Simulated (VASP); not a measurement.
# SiO2 (P6_322) in VASP: single point with r2SCAN

Aim: the single point of SiO2 with r2SCAN.

Everything below comes from runs of VASP 6.6.1. Logs are shortened: lines on timing, memory, paths and dates and some standing lists are left out, and cuts for length are marked.

### 1 The cell of the first run

Symmetry: P6_322, No. 182, hexagonal system. Conventional cell: a = 5.270 Å, b = 5.270 Å, c = 8.597 Å, α = 90.00°, β = 90.00°, γ = 120.00°. Si (site symmetry 3) has 4 O at 1.61 Å within 2.1 Å. O (site symmetry 2) has 2 Si at 1.61 Å within 2.1 Å. Within 2.1 Å of O (site symmetry 32) lie 2 Si at 1.61 Å.

### 2 Single point, r2SCAN

POSCAR

```
SiO2
1.0
    5.2700044237      0.0000000000      0.0000000000
   -2.6350022118      4.5639577090      0.0000000000
    0.0000000000      0.0000000000      8.5967169197
Si O
4 8
Direct
    0.6666666667      0.3333333333      0.9375973591
    0.6666666667      0.3333333333      0.5624026409
    0.3333333333      0.6666666667      0.0624026409
    0.3333333333      0.6666666667      0.4375973591
    0.0000000000      0.4973646562      0.0000000000
    0.4973646562      0.4973646562      0.5000000000
    0.5026353438      0.0000000000      0.5000000000
    0.5026353438      0.5026353438      0.0000000000
    0.0000000000      0.5026353438      0.5000000000
    0.6666666667      0.3333333333      0.7500000000
    0.3333333333      0.6666666667      0.2500000000
    0.4973646562      0.0000000000      0.0000000000
```

INCAR.step1

```
PREC = Accurate
ENCUT = 520
ISMEAR = 0
SIGMA = 0.02
LREAL = False
LASPH = True
NELM = 80
NBANDS = 44
GGA = PE
ALGO = Normal
EDIFF = 1E-4
LWAVE = True
LCHARG = False
```

INCAR.step2

```
PREC = Accurate
ENCUT = 520
EDIFF = 1E-6
ISMEAR = 0
SIGMA = 0.02
LREAL = False
LASPH = True
NELM = 80
ALGO = Normal
ISIF = 2
LWAVE = False
LCHARG = False
METAGGA = R2SCAN
LMIXTAU = True
NBANDS = 44
ISTART = 1
```

KPOINTS

```
Automatic mesh
0
Gamma
  6 6 4
```

Potentials or basis: VASP PAW PBE potentials, release 64 (Si, O).

On the command line:

```sh
$ cat potpaw_PBE.64/Si/POTCAR potpaw_PBE.64/O/POTCAR > POTCAR
$ cp INCAR.step1 INCAR
$ mpirun -np 1 vasp_std > vasp.out
$ cp INCAR.step2 INCAR
$ mpirun -np 1 vasp_std > vasp.out
```

OUTCAR:

```text
PREC = Accurate
   ENCUT = 520
   EDIFF = 1E-6
   ISMEAR = 0
   LREAL = False
   LASPH = True
   NELM = 80
   ISIF = 2
   METAGGA = R2SCAN
   ISTART = 1

 ion  position               nearest neighbor table
   1  0.667  0.333  0.938-  10 1.61   5 1.61  12 1.61   8 1.61
   2  0.667  0.333  0.562-  10 1.61   7 1.61   9 1.61   6 1.61
   3  0.333  0.667  0.062-  11 1.61  12 1.61   5 1.61   8 1.61
   4  0.333  0.667  0.438-  11 1.61   9 1.61   7 1.61   6 1.61
   5  0.000  0.497  0.000-   1 1.61   3 1.61
   6  0.497  0.497  0.500-   4 1.61   2 1.61
   7  0.503  0.000  0.500-   2 1.61   4 1.61
   8  0.503  0.503  0.000-   1 1.61   3 1.61
   9  0.000  0.503  0.500-   4 1.61   2 1.61
  10  0.667  0.333  0.750-   1 1.61   2 1.61
  11  0.333  0.667  0.250-   3 1.61   4 1.61
  12  0.497  0.000  0.000-   3 1.61   1 1.61

  LATTYP: Found a hexagonal cell.
 ALAT       =     5.2700044237
 C/A-ratio  =     1.6312542132

  Lattice vectors:

 A1 = (   5.2700044237,   0.0000000000,   0.0000000000)
 A2 = (  -2.6350022118,   4.5639577090,   0.0000000000)
 A3 = (   0.0000000000,   0.0000000000,   8.5967169197)

Analysis of symmetry for initial positions (statically):
=====================================================================
 Subroutine PRICEL returns:
 Original cell was already a primitive cell.

 Routine SETGRP: Setting up the symmetry group for a
 hexagonal supercell.

 Subroutine GETGRP returns: Found 12 space group operations
 (whereof  6 operations were pure point group operations)
 out of a pool of 24 trial point group operations.

The static configuration has the point symmetry D_3 .
 The point group associated with its full space group is D_6 .

Analysis of symmetry for dynamics (positions and initial velocities):
=====================================================================
 Subroutine PRICEL returns:
 Original cell was already a primitive cell.

 Routine SETGRP: Setting up the symmetry group for a
 hexagonal supercell.

 Subroutine GETGRP returns: Found 12 space group operations
 (whereof  6 operations were pure point group operations)
 out of a pool of 24 trial point group operations.

The dynamic configuration has the point symmetry D_3 .
 The point group associated with its full space group is D_6 .

 Subroutine INISYM returns: Found 12 space group operations
 (whereof  6 operations are pure point group operations),
 and found     1 'primitive' translations

----------------------------------------------------------------------------------------

                                     Primitive cell

  volume of cell :     206.7689

  direct lattice vectors                    reciprocal lattice vectors
     5.270004424  0.000000000  0.000000000     0.189753161  0.109554039  0.000000000
    -2.635002212  4.563957709  0.000000000     0.000000000  0.219108078  0.000000000
     0.000000000  0.000000000  8.596716920     0.000000000  0.000000000  0.116323477

  length of vectors
     5.270004424  5.270004424  8.596716920     0.219108078  0.219108078  0.116323477

  position of ions in fractional coordinates (direct lattice)
     0.666666667  0.333333333  0.937597359
     0.666666667  0.333333333  0.562402641
     0.333333333  0.666666667  0.062402641
     0.333333333  0.666666667  0.437597359
     0.000000000  0.497364656  0.000000000
     0.497364656  0.497364656  0.500000000
     0.502635344  0.000000000  0.500000000
     0.502635344  0.502635344  0.000000000
     0.000000000  0.502635344  0.500000000
     0.666666667  0.333333333  0.750000000
     0.333333333  0.666666667  0.250000000
     0.497364656  0.000000000  0.000000000

  ion indices of the primitive-cell ions
   primitive index   ion index
                 1           1
                 2           2
                 3           3
                 4           4
                 5           5
                 6           6
                 7           7
                 8           8
                 9           9
                10          10
                11          11
                12          12

----------------------------------------------------------------------------------------

 KPOINTS: Automatic mesh

Automatic generation of k-mesh.
 Grid dimensions read from file:
 generate k-points for:    6    6    4

 Generating k-lattice:

  Cartesian coordinates                     Fractional coordinates (reciprocal lattice)
     0.031625527  0.018259006  0.000000000     0.166666667  0.000000000  0.000000000
     0.000000000  0.036518013  0.000000000     0.000000000  0.166666667  0.000000000
     0.000000000  0.000000000  0.029080869     0.000000000  0.000000000  0.250000000

  Length of vectors
     0.036518013  0.036518013  0.029080869

  Shift w.r.t. Gamma in fractional coordinates (k-lattice)
     0.000000000  0.000000000  0.000000000

 Subroutine IBZKPT returns following result:
 ===========================================

 Found     21 irreducible k-points:

 Following reciprocal coordinates:
            Coordinates               Weight
  0.000000  0.000000  0.000000      1.000000
  0.166667 -0.000000  0.000000      6.000000
  0.333333  0.000000  0.000000      6.000000
  0.500000  0.000000  0.000000      3.000000
  0.166667  0.166667  0.000000      6.000000
  0.333333  0.166667  0.000000     12.000000
[... 13 lines left out ...]
  0.333333  0.166667  0.500000     12.000000
  0.333333  0.333333  0.500000      2.000000
   k-points           NKPTS =     21   k-points in BZ     NKDIM =     21   number of bands    NBANDS=     44
   number of dos      NEDOS =    301   number of ions     NIONS =     12
   total plane-waves  NPLWV = 102400
   dimension x,y,z NGX =    40 NGY =   40 NGZ =   64
   dimension x,y,z NGXF=    80 NGYF=   80 NGZF=  128
   ions per type =               4   8
   NGX,Y,Z   is equivalent  to a cutoff of  12.62, 12.62, 12.38 a.u.
   NGXF,Y,Z  is equivalent  to a cutoff of  25.24, 25.24, 24.75 a.u.
 SYSTEM =  unknown system
   PREC   = accura    normal or accurate (medium, high low for compatibility)
   ISTART =      1    job   : 0-new  1-cont  2-samecut
   ICHARG =      0    charge: 1-file 2-atom 10-const
   ISPIN  =      1    spin polarized calculation?
   LNONCOLLINEAR =      F non collinear calculations
   LSORBIT =      F    spin-orbit coupling
   LASPH  =      T    aspherical Exc in radial PAW
   ENCUT  =  520.0 eV  38.22 Ry    6.18 a.u.   9.80  9.80 15.98*2*pi/ulx,y,z
   NELM   =     80;   NELMIN=  2; NELMDL=  0     # of ELM steps
   EDIFF  = 0.1E-05   stopping-criterion for ELM
   LREAL  =      F    real-space projection
   EDIFFG = 0.1E-04   stopping-criterion for IOM
   NSW    =      0    number of steps for IOM
   IBRION =     -1    ionic relax: 0-MD 1-quasi-New 2-CG
   NFREE  =      0    steps in history (QN), initial steepest desc. (CG)
   ISIF   =      2    stress and relaxation
   ISYM   =      2    0-nonsym 1-usesym 2-fastsym
   POTIM  = 0.5000    time-step for ionic-motion
   TEBEG  =    0.0;   TEEND  =   0.0 temperature during run
   PSTRESS=    0.0 pullay stress
   NELECT =      64.0000    total number of electrons
   NUPDOWN=      -1.0000    fix difference up-down
   EMIN   =  10.00;   EMAX   =-10.00  energy-range for DOS
   EFERMI =   0.00;   METHOD = LEGACY
   ISMEAR =     0;   SIGMA  =   0.02  broadening in eV -4-tet -1-fermi 0-gaus
   EFERMI_NEDOS =   21; number of points for ismear=-14 and -15
   IALGO  =     38    algorithm
   IMIX   =      4    mixing-type and parameters
     AMIX     =   0.40;   BMIX     =  1.00
     AMIX_MAG =   1.60;   BMIX_MAG =  1.00
  volume/ion in A,a.u.               =      17.23       116.28
  Fermi-wavevector in a.u.,A,eV,Ry     =   1.107405  2.092692 16.685443  1.226345
  Thomas-Fermi vector in A             =   2.243919
   LORBIT       =      0    0 simple, 1 ext, 2 COOP (PROOUT), +10 PAW based schemes
   METAGGA = R2SCAN    functional components
   LHFCALC =     F    Hartree Fock is set to
   AEXX    =    0.0000 exact exchange contribution
   IVDW    =     0    specifies the selected vdW correction
   LEPSILON=     F    determine dielectric tensor
   LRPA    =     F    only Hartree local field effects (RPA)
 non-spin polarized calculation
 Gauss-broadening in eV      SIGMA  =   0.02
  energy-cutoff  :      520.00
  volume of cell :      206.77
 maximum number of plane-waves:      5599
 NGX is ok and might be reduce to    40

 number of electron      63.9999959 magnetization

 Free energy of the ion-electron system (eV)
  ---------------------------------------------------
  ext. energy  EPLUGINS =         0.00000000
  ---------------------------------------------------
  free energy    TOTEN  =      -118.98503347 eV

  energy without entropy =     -118.98503347  energy(sigma->0) =     -118.98503347

 E-fermi :  -1.2814     XC(G=0):  -7.7525

 val. band max:       -1.3891690370   @ k =   0.0000   0.0000   0.0000
 cond. band min:       4.6073987216   @ k =   0.0000   0.0000   0.0000
 fundamental gap:      5.9965677586
 Fermi energy:        -1.2814044453

 k-point     1 :       0.0000    0.0000    0.0000
  band No.  band energies     occupation
      1     -21.7332      2.00000
      2     -21.3300      2.00000
      3     -20.4015      2.00000
      4     -19.7889      2.00000
      5     -19.7889      2.00000
      6     -19.7782      2.00000
[... 36 lines left out ...]
     43      10.7282      0.00000
     44      11.3469      0.00000

 k-point     2 :       0.1667   -0.0000    0.0000
  band No.  band energies     occupation
      1     -21.6659      2.00000
      2     -21.2558      2.00000
      3     -20.4920      2.00000
      4     -19.8948      2.00000
      5     -19.7948      2.00000
      6     -19.7912      2.00000
[... 885 lines left out ...]
 k-point    21 :       0.3333    0.3333    0.5000
  band No.  band energies     occupation
      1     -21.1195      2.00000
      2     -21.1195      2.00000
      3     -20.6536      2.00000
      4     -20.6536      2.00000
      5     -19.7975      2.00000
      6     -19.7975      2.00000
[... 36 lines left out ...]
     43      10.7899      0.00000
     44      10.7915      0.00000

------------------------ aborting loop because EDIFF is reached ----------------------------------------

  FORCE on cell =-STRESS in cart. coord.  units (eV):
  Direction    XX          YY          ZZ          XY          YZ          ZX
  --------------------------------------------------------------------------------------
  -------------------------------------------------------------------------------------
  Total       -3.8510356     -3.8510356     -3.7724212     -0.0000000      0.0000000      0.0000000
  in kB      -29.8402805    -29.8402805    -29.2311260     -0.0000000      0.0000000      0.0000000
  external PRESSURE =     -29.6372290 kB  Pullay stress =       0.0000000 kB

 VOLUME and BASIS-vectors are now :
 -----------------------------------------------------------------------------
  energy-cutoff  :      520.00
  volume of cell :      206.77
      direct lattice vectors                 reciprocal lattice vectors
     5.270004424  0.000000000  0.000000000     0.189753161  0.109554039  0.000000000
    -2.635002212  4.563957709  0.000000000     0.000000000  0.219108078  0.000000000
     0.000000000  0.000000000  8.596716920     0.000000000  0.000000000  0.116323477

 POSITION                                       TOTAL-FORCE (eV/Angst)
 -----------------------------------------------------------------------------------
      2.63500      1.52132      8.06026         0.000000     -0.000000      0.005048
      2.63500      1.52132      4.83482         0.000000     -0.000000     -0.005048
     -0.00000      3.04264      0.53646         0.000000     -0.000000     -0.005048
     -0.00000      3.04264      3.76190         0.000000     -0.000000      0.005048
     -1.31056      2.26995      0.00000        -0.000189      0.000327     -0.000000
      1.31056      2.26995      4.29836         0.000189      0.000327     -0.000000
      2.64889      0.00000      4.29836        -0.000378     -0.000000     -0.000000
      1.32445      2.29401      0.00000        -0.000189     -0.000327     -0.000000
     -1.32445      2.29401      4.29836         0.000189     -0.000327     -0.000000
      2.63500      1.52132      6.44754         0.000000     -0.000000     -0.000000
     -0.00000      3.04264      2.14918         0.000000     -0.000000     -0.000000
      2.62111      0.00000      0.00000         0.000378     -0.000000     -0.000000
 -----------------------------------------------------------------------------------
    total drift:                               -0.000001      0.000000     -0.000000

  FREE ENERGIE OF THE ION-ELECTRON SYSTEM (eV)
  ---------------------------------------------------
  free  energy   TOTEN  =      -118.9850334710 eV

  energy  without entropy=     -118.9850334710  energy(sigma->0) =     -118.98503347
```

It took 6 min on 1 thread of Intel Xeon 6975P-C (Granite Rapids), shared host; peak memory 0.41 GiB.

Results:

| Quantity | Value |
| --- | --- |
| Free energy | -118.9850 eV |
| Pressure | -3.0 GPa |
| Largest force | 0.005 eV/Å |
| Band gap on the k mesh | 6.00 eV |

Forces on the atoms (eV/Å):
```
Si   0.000  0.000  0.005
Si   0.000  0.000 -0.005
Si   0.000  0.000 -0.005
Si   0.000  0.000  0.005
O    0.000  0.000  0.000
O    0.000  0.000  0.000
O    0.000  0.000  0.000
O    0.000  0.000  0.000
O    0.000  0.000  0.000
O    0.000  0.000  0.000
O    0.000  0.000  0.000
O    0.000  0.000  0.000
```

Caveat: the PAW data sets were made with another functional, which shifts forces and pressure a little.
